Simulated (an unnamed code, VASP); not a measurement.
**AlAs in VASP and in the unnamed code**

Contents of POSCAR:

```
AlAs
1.0
    0.0000000000      2.8304000000      2.8304000000
    2.8304000000      0.0000000000      2.8304000000
    2.8304000000      2.8304000000      0.0000000000
Al As
1 1
Direct
    0.0000000000      0.0000000000      0.0000000000
    0.2500000000      0.2500000000      0.2500000000
```

INCAR.step1

```
SYSTEM = AlAs
PREC = Accurate
ENCUT = 400
EDIFF = 1E-5
ISMEAR = 0
SIGMA = 0.01
LREAL = .False.
LASPH = .True.
NELM = 120
ALGO = Normal
ISIF = 2
LWAVE = .True.
NBANDS = 16
GGA = PE
GGA_COMPAT = .False.
```

INCAR.step2

```
SYSTEM = AlAs
PREC = Accurate
ENCUT = 400
EDIFF = 1E-6
ISMEAR = 0
SIGMA = 0.01
LREAL = .False.
LASPH = .True.
NELM = 120
ALGO = Normal
ISIF = 2
LWAVE = .False.
LCHARG = .True.
GGA = PE
LHFCALC = .True.
AEXX = 0.35
PRECFOCK = Normal
LELF = .True.
LVHAR = .True.
NBANDS = 16
ISTART = 1
GGA_COMPAT = .False.
```

The input KPOINTS:

```
Automatic mesh
0
Gamma
  4 4 4
  0 0 0
```

Input for the unnamed code:

```yaml
crystal:
  lattice:
    - [0.0, 2.8304, 2.8304]
    - [2.8304, 0.0, 2.8304]
    - [2.8304, 2.8304, 0.0]
  atoms:
    - { symbol: Al, position: [0.0, 0.0, 0.0] }
    - { symbol: As, position: [0.25, 0.25, 0.25] }
kpoints:
  mp_grid:
    grid: [4, 4, 4]
    shift: [0.0, 0.0, 0.0]
hamiltonian:
  xc:
    exchange: pbe
    correlation: pbe
    exx:
      coeff: 0.35
scf:
  occupations:
    method: fixed
output:
  eigenvalues: true
```

Alike in both runs: task single point; functional PBE-based global hybrid with a share of 0.35 of exact exchange; k mesh 4 × 4 × 4; no spin polarisation.

```csv
,VASP,unnamed code
version,VASP 6.6.1,unnamed code
potentials or method,"VASP PAW PBE potentials, release 64 (Al, As_d), cutoff 400 eV","plane waves, PAW"
occupations,"gaussian, width 0.01 eV",fixed
valence electrons in the cell,18,18
```

```csv
,VASP,unnamed code,unnamed code less VASP
gap on the k mesh at the Fermi level (eV),3.38,3.33,-0.056
```

VASP's potentials were made for PBE, not for PBE-based global hybrid.

The k mesh is coarse, so the values compare programs but aren't converged.
